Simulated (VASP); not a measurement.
# KH3F4 (R-3c) in VASP: electric field gradients with r2SCAN

Aim: the electric field gradients of KH3F4 with r2SCAN.

Program: VASP 6.6.1. These are calculated values, not measurements. Logs are shortened: lines on timing, memory, paths and dates and some standing lists are left out, and cuts for length are marked.

## (1) The cell of the first run

The structure is trigonal, space group R-3c (No. 167). Conventional cell: a = 7.403 Å, b = 7.403 Å, c = 11.448 Å, α = 90.00°, β = 90.00°, γ = 120.00°. K (site symmetry -3) has 8 F at 2.68 to 2.86 Å and 12 H at 3.19 to 3.28 Å within 3.5 Å. H (site symmetry 2) has 1 F at 0.99 Å within 1.3 Å. Within 1.3 Å of F (site symmetry 2) lie 1 H at 0.99 Å. F (site symmetry 32) has 3 H at 1.41 Å within 1.9 Å.

## (2) Electric field gradients, r2SCAN

File POSCAR:

```
KH3F4
1.0
    3.7016096994      2.1371253564      3.8159349770
   -3.7016096994      2.1371253564      3.8159349770
    0.0000000000     -4.2742507128      3.8159349770
K H F
2 6 8
Direct
    0.0000000000      0.0000000000      0.0000000000
    0.5000000000      0.5000000000      0.5000000000
    0.4403082600      0.2500000000      0.0596917400
    0.2500000000      0.0596917400      0.4403082600
    0.7500000000      0.9403082600      0.5596917400
    0.9403082600      0.5596917400      0.7500000000
    0.0596917400      0.4403082600      0.2500000000
    0.5596917400      0.7500000000      0.9403082600
    0.7500000000      0.0733909700      0.4266090300
    0.9266090300      0.5733909700      0.2500000000
    0.2500000000      0.9266090300      0.5733909700
    0.5733909700      0.2500000000      0.9266090300
    0.2500000000      0.2500000000      0.2500000000
    0.7500000000      0.7500000000      0.7500000000
    0.4266090300      0.7500000000      0.0733909700
    0.0733909700      0.4266090300      0.7500000000
```

File INCAR.step1:

```
PREC = Accurate
ENCUT = 520
ISMEAR = -1
SIGMA = 0.02
LREAL = Auto
LASPH = True
NELM = 100
NBANDS = 54
GGA = PE
ALGO = Normal
EDIFF = 1E-4
LWAVE = True
LCHARG = False
```

File INCAR.step2:

```
PREC = Accurate
ENCUT = 520
EDIFF = 1E-8
ISMEAR = -1
SIGMA = 0.02
LREAL = Auto
LASPH = True
NELM = 100
ALGO = Normal
ISIF = 2
LWAVE = False
LCHARG = False
METAGGA = R2SCAN
LMIXTAU = True
LEFG = True
NBANDS = 54
ISTART = 1
```

File KPOINTS:

```
regular mesh
0
Gamma
  4 4 4
```

Potentials or basis: VASP PAW PBE potentials, release 64 (K_sv, H, F).

Command:

```sh
> cat potpaw_PBE.64/K_sv/POTCAR potpaw_PBE.64/H/POTCAR potpaw_PBE.64/F/POTCAR > POTCAR
> cp INCAR.step1 INCAR
> mpirun -np 1 vasp_std > vasp.out
> cp INCAR.step2 INCAR
> mpirun -np 1 vasp_std > vasp.out
```

OUTCAR:

```text
PREC = Accurate
   ENCUT = 520
   EDIFF = 1E-8
   ISMEAR = -1
   LREAL = Auto
   LASPH = True
   NELM = 100
   ISIF = 2
   METAGGA = R2SCAN
   ISTART = 1

 ion  position               nearest neighbor table
   1  0.000  0.000  0.000-  12 2.68  15 2.68  10 2.68  16 2.68  11 2.68   9 2.68
   2  0.500  0.500  0.500-   9 2.68  11 2.68  10 2.68  16 2.68  15 2.68  12 2.68
   3  0.440  0.250  0.060-  12 0.99
   4  0.250  0.060  0.440-  11 0.99
   5  0.750  0.940  0.560-   9 0.99
   6  0.940  0.560  0.750-  16 0.99
   7  0.060  0.440  0.250-  10 0.99
   8  0.560  0.750  0.940-  15 0.99
   9  0.750  0.073  0.427-   5 0.99   2 2.68   1 2.68
  10  0.927  0.573  0.250-   7 0.99   2 2.68   1 2.68
  11  0.250  0.927  0.573-   4 0.99   2 2.68   1 2.68
  12  0.573  0.250  0.927-   3 0.99   1 2.68   2 2.68
  13  0.250  0.250  0.250-
  14  0.750  0.750  0.750-
  15  0.427  0.750  0.073-   8 0.99   1 2.68   2 2.68
  16  0.073  0.427  0.750-   6 0.99   2 2.68   1 2.68

  LATTYP: Found a trigonal (rhomboedric) cell.
 ALAT       =     5.7297974575
 COS(alpha) =     0.1652955979

  Lattice vectors:

 A1 = (   3.7016096994,   2.1371253564,   3.8159349770)
 A2 = (  -3.7016096994,   2.1371253564,   3.8159349770)
 A3 = (   0.0000000000,  -4.2742507128,   3.8159349770)

Analysis of symmetry for initial positions (statically):
=====================================================================
 Subroutine PRICEL returns:
 Original cell was already a primitive cell.

 Routine SETGRP: Setting up the symmetry group for a
 trigonal (rhombohedral) supercell.

 Subroutine GETGRP returns: Found 12 space group operations
 (whereof  6 operations were pure point group operations)
 out of a pool of 12 trial point group operations.

The static configuration has the point symmetry S_6 .
 The point group associated with its full space group is D_3d.

Analysis of symmetry for dynamics (positions and initial velocities):
=====================================================================
 Subroutine PRICEL returns:
 Original cell was already a primitive cell.

 Routine SETGRP: Setting up the symmetry group for a
[... 892 lines left out ...]
 [bands above 52 left out]

------------------------ aborting loop because EDIFF is reached ----------------------------------------

  FORCE on cell =-STRESS in cart. coord.  units (eV):
  Direction    XX          YY          ZZ          XY          YZ          ZX
  --------------------------------------------------------------------------------------
  -------------------------------------------------------------------------------------
  Total        0.0187113      0.0187113     -0.1452452      0.0000000     -0.0000000      0.0000000
  in kB        0.1655163      0.1655163     -1.2848117      0.0000000     -0.0000000      0.0000000
  external PRESSURE =      -0.3179264 kB  Pullay stress =       0.0000000 kB

 VOLUME and BASIS-vectors are now :
 -----------------------------------------------------------------------------
  energy-cutoff  :      520.00
  volume of cell :      181.12
      direct lattice vectors                 reciprocal lattice vectors
     3.701609699  2.137125356  3.815934977     0.135076370  0.077986378  0.087352991
    -3.701609699  2.137125356  3.815934977    -0.135076370  0.077986378  0.087352991
     0.000000000 -4.274250713  3.815934977     0.000000000 -0.155972757  0.087352991

 POSITION                                       TOTAL-FORCE (eV/Angst)
 -----------------------------------------------------------------------------------
      0.00000      0.00000      0.00000        -0.000000     -0.000000     -0.000000
      0.00000      0.00000      5.72390        -0.000000     -0.000000     -0.000000
      0.70445      1.22014      2.86195        -0.005660     -0.009804     -0.000000
      0.70445     -1.22014      2.86195        -0.005660      0.009804     -0.000000
     -0.70445      1.22014      8.58585         0.005660     -0.009804     -0.000000
      1.40889      0.00000      8.58585        -0.011320     -0.000000     -0.000000
[... 8 lines left out ...]
     -1.19707      2.20087      4.76992        -0.010693     -0.018521     -0.000000
     -1.30748     -2.13713      4.76992         0.021386     -0.000000      0.000000
 -----------------------------------------------------------------------------------
    total drift:                                0.000000      0.000000     -0.000000

  FREE ENERGIE OF THE ION-ELECTRON SYSTEM (eV)
  ---------------------------------------------------
  free  energy   TOTEN  =       -90.6705341309 eV

  energy  without entropy=      -90.6705341309  energy(sigma->0) =      -90.67053413

 Electric field gradients (V/A^2)
---------------------------------------------------------------------
 ion       V_xx      V_yy      V_zz      V_xy      V_xz      V_yz
---------------------------------------------------------------------
   1      -6.357    -6.357    12.715     0.000     0.000    -0.000
   2      -6.357    -6.357    12.715     0.000    -0.000    -0.000
   3      -3.168    15.492   -12.325    16.160     0.106    -0.061
   4      -3.168    15.492   -12.325   -16.160    -0.106    -0.061
   5      -3.168    15.492   -12.325   -16.160    -0.106    -0.061
   6      24.822   -12.498   -12.325     0.000    -0.000     0.122
[... 8 lines left out ...]
  15     -22.015   114.405   -92.389   118.143     3.179    -1.835
  16     182.615   -90.225   -92.389    -0.000    -0.000     3.671
---------------------------------------------------------------------

 Electric field gradients after diagonalization (V/A^2)
 (convention: |V_zz| > |V_xx| > |V_yy|)
----------------------------------------------------------------------
 ion       V_xx      V_yy      V_zz     asymmetry (V_yy - V_xx)/ V_zz
----------------------------------------------------------------------
   1      -6.357    -6.357    12.715       0.000
   2      -6.357    -6.357    12.715       0.000
   3     -12.561   -12.261    24.822       0.012
   4     -12.561   -12.261    24.822       0.012
   5     -12.561   -12.261    24.822       0.012
   6     -12.561   -12.261    24.822       0.012
[... 8 lines left out ...]
  15     -95.134   -87.480   182.615       0.042
  16     -95.134   -87.480   182.615       0.042
----------------------------------------------------------------------

           NMR quadrupolar parameters

 Cq : quadrupolar parameter    Cq=e*Q*V_zz/h
 eta: asymmetry parameters     (V_yy - V_xx)/ V_zz
 Q  : nuclear electric quadrupole moment in mb (millibarn)
----------------------------------------------------------------------
 ion       Cq(MHz)       eta       Q (mb)
----------------------------------------------------------------------
   1       0.031       0.000       1.000
   2       0.031       0.000       1.000
   3       0.060       0.012       1.000
   4       0.060       0.012       1.000
   5       0.060       0.012       1.000
   6       0.060       0.012       1.000
[... 8 lines left out ...]
  15       0.442       0.042       1.000
  16       0.442       0.042       1.000
----------------------------------------------------------------------
```

OUTCAR.step1:

```text
PREC = Accurate
   ENCUT = 520
   ISMEAR = -1
   LREAL = Auto
   LASPH = True
[... 972 lines left out ...]
     -0.70445      1.22014      8.58585         0.211357     -0.366080      0.000000
      1.40889      0.00000      8.58585        -0.422713      0.000000     -0.000000
[... 8 lines left out ...]
     -1.19707      2.20087      4.76992        -0.235488     -0.407877      0.000000
     -1.30748     -2.13713      4.76992         0.470976      0.000000     -0.000000
 -----------------------------------------------------------------------------------
    total drift:                                0.000000      0.000000     -0.000000

  FREE ENERGIE OF THE ION-ELECTRON SYSTEM (eV)
  ---------------------------------------------------
  free  energy   TOTEN  =       -68.3162478152 eV

  energy  without entropy=      -68.3162478152  energy(sigma->0) =      -68.31624782
```

OSZICAR.step1:

```text
N       E                     dE             d eps       ncg     rms          rms(c)
DAV:   1     0.623671794888E+03    0.62367E+03   -0.43459E+04  1404   0.142E+03
DAV:   2    -0.314793981353E+02   -0.65515E+03   -0.63526E+03  1672   0.375E+02
DAV:   3    -0.714465484939E+02   -0.39967E+02   -0.39796E+02  1904   0.915E+01
DAV:   4    -0.724184229309E+02   -0.97187E+00   -0.96976E+00  2160   0.117E+01
DAV:   5    -0.724322853107E+02   -0.13862E-01   -0.13860E-01  1800   0.138E+00    0.138E+01
DAV:   6    -0.682149477518E+02    0.42173E+01   -0.16419E+01  1704   0.191E+01    0.579E+00
DAV:   7    -0.682655828841E+02   -0.50635E-01   -0.64268E-01  1792   0.353E+00    0.343E+00
DAV:   8    -0.683149353207E+02   -0.49352E-01   -0.14634E-01  1760   0.228E+00    0.510E-01
DAV:   9    -0.683141768722E+02    0.75845E-03   -0.31490E-02  1768   0.902E-01    0.175E-01
DAV:  10    -0.683161964916E+02   -0.20196E-02   -0.44763E-03  1920   0.330E-01    0.109E-01
DAV:  11    -0.683162478152E+02   -0.51324E-04   -0.87236E-04  1648   0.223E-01
   1 F= -.68316248E+02 E0= -.68316248E+02  d E =-.700256E-12
```

It took 20 min on 1 thread of Intel Xeon 8259CL, shared host; peak memory 0.38 GiB.

Results:

| Property | Result |
| --- | --- |
| Free energy | -90.6705 eV |
| Pressure | 0.0 GPa |
| Largest force | 0.021 eV/Å |
| Band gap on the k mesh | 8.52 eV |
| Largest electric field gradient by atom | K +12.7; H +24.8; F +182.6, -65.7 (each value once) V/Å² |

Forces in eV/Å, atoms in the order of the input:
```
K    0.000  0.000  0.000
K    0.000  0.000  0.000
H   -0.006 -0.010  0.000
H   -0.006  0.010  0.000
H    0.006 -0.010  0.000
H   -0.011  0.000  0.000
H    0.011  0.000  0.000
H    0.006  0.010  0.000
F   -0.011  0.019  0.000
F   -0.021  0.000  0.000
F    0.011 -0.019  0.000
F    0.011  0.019  0.000
F    0.000  0.000  0.000
F    0.000  0.000  0.000
F   -0.011 -0.019  0.000
F    0.021  0.000  0.000
```

Stress tensor (GPa, compression positive):
```
 0.02  0.00  0.00
 0.00  0.02  0.00
 0.00  0.00 -0.13
```

Electric field gradients, principal values (V/Å²):
```
atom    least   middle  greatest (by size)
 1 K   -6.357   -6.357              12.715
 2 K   -6.357   -6.357              12.715
 3 H  -12.261  -12.561              24.822
 4 H  -12.261  -12.561              24.822
 5 H  -12.261  -12.561              24.822
 6 H  -12.261  -12.561              24.822
 7 H  -12.261  -12.561              24.822
 8 H  -12.261  -12.561              24.822
 9 F  -87.480  -95.134             182.615
10 F  -87.480  -95.134             182.615
11 F  -87.480  -95.134             182.615
12 F  -87.480  -95.134             182.615
13 F   32.831   32.831             -65.663
14 F   32.831   32.831             -65.663
15 F  -87.480  -95.134             182.615
16 F  -87.480  -95.134             182.615
```

Caveat: without QUAD_EFG the Cq values of the log hold for a quadrupole moment of 1 mb, not for the nuclei; the PAW data sets were made with another functional, which shifts forces and pressure a little. A k mesh can miss the band edges.
